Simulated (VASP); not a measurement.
A run of VASP 6.6.1 is set up as follows.

File POSCAR:

```
GaN
1.0
    3.1270000000      0.0000000000      0.0000000000
   -1.5635000000      2.7080614376      0.0000000000
    0.0000000000      0.0000000000     28.0000000000
Ga N
1 1
Direct
    0.3333333333      0.6666666667      0.5051071429
    0.6666666667      0.3333333333      0.4948928571
```

INCAR.step1

```
SYSTEM = GaN
  PREC = Accurate
  ENCUT = 580
  ISMEAR = 0
  SIGMA = 0.02
  LREAL = .False.
  LASPH = .True.
  NELM = 120
  LDIPOL = .True.
  IDIPOL = 3
  DIPOL = 0.5 0.5 0.500
  NBANDS = 16
  GGA = PE
  ALGO = Normal
  EDIFF = 1E-5
  LWAVE = .True.
  LCHARG = .False.
  GGA_COMPAT = .False.
  NELMDL = -8
```

The input INCAR.step2:

```
SYSTEM = GaN
  PREC = Accurate
  ENCUT = 580
  EDIFF = 1E-6
  ISMEAR = 0
  SIGMA = 0.02
  LREAL = .False.
  LASPH = .True.
  NELM = 120
  ALGO = Normal
  ISIF = 2
  LWAVE = .False.
  LCHARG = .True.
  LDIPOL = .True.
  IDIPOL = 3
  DIPOL = 0.5 0.5 0.500
  METAGGA = R2SCAN
  LMIXTAU = .True.
  LELF = .True.
  LVHAR = .True.
  LVACPOTAV = .True.
  NBANDS = 16
  ISTART = 1
  GGA_COMPAT = .False.
```

Contents of KPOINTS:

```
regular mesh
0
Gamma
  9 9 1
  0 0 0
```

Potentials or basis: VASP PAW PBE potentials, release 64 (Ga_d, N).

Run with:

```bash
$ cat potpaw_PBE.64/Ga_d/POTCAR potpaw_PBE.64/N/POTCAR > POTCAR
$ cp INCAR.step1 INCAR
$ mpirun -np 1 vasp_std > vasp.out
$ cp INCAR.step2 INCAR
$ mpirun -np 1 vasp_std > vasp.out
```

(1) Estimate the largest force.

(2) What does it give for the band gap on the k mesh?

## Answers

(1) 1.092 eV/Å.

(2) 2.58 eV.

Caveat: the PAW data sets were made with another functional, which shifts forces and pressure a little.

Run time: the r2SCAN single point behind this (2 atoms in its input) needed 9.4 min (wall time) on one MPI rank of Intel Xeon 8481C. The host was shared, so the time is rough.
